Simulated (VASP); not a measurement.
Input of a VASP 6.6.1 run:

File INCAR:

```
SYSTEM = CsH
  ALGO = Normal
  EDIFF = 1E-6
  ENCUT = 500
  GGA = PE
  GGA_COMPAT = .FALSE.
  ISIF = 2
  ISMEAR = -1
  LASPH = .TRUE.
  LCHARG = .FALSE.
  LREAL = .FALSE.
  LWAVE = .FALSE.
  NBANDS = 12
  NELM = 120
  PREC = Accurate
  SIGMA = 0.02
```

The input KPOINTS:

```
k-points
0
G
  6 6 6
  0 0 0
```

The input POSCAR:

```
CsH
1.0
    0.0000000000      3.3246101277      3.4951746506
    3.3246101277      0.0000000000      3.4951746506
    3.3246101277      3.3246101277      0.0000000000
Cs H
1 1
Direct
    0.0000000000      0.0000000000      0.0000000000
    0.2500000000      0.2500000000      0.2500000000
```

Potentials or basis: VASP PAW PBE potentials, release 64 (Cs_sv, H).

The run is started by

```bash
$ cat potpaw_PBE.64/Cs_sv/POTCAR potpaw_PBE.64/H/POTCAR > POTCAR
$ mpirun -np 1 vasp_std > vasp.out
```

(1) What does it give for the band gap on the k mesh?

(2) What does it give for the pressure?

Results:

(1) 2.75 eV (least direct gap 2.79 eV).

(2) 0.8 GPa.

Caveat: the cell differs from its parent crystal (biaxial xy strain -4.9%); the structure was generated, so it needn't be the stable form of CsH; spin-orbit coupling is left out, which moves the levels of the heavy elements.

Cost: the PBE single point behind this (2 atoms in its input) took 19 s on one MPI rank of Intel Xeon 8481C. The host was shared, so the time is rough.
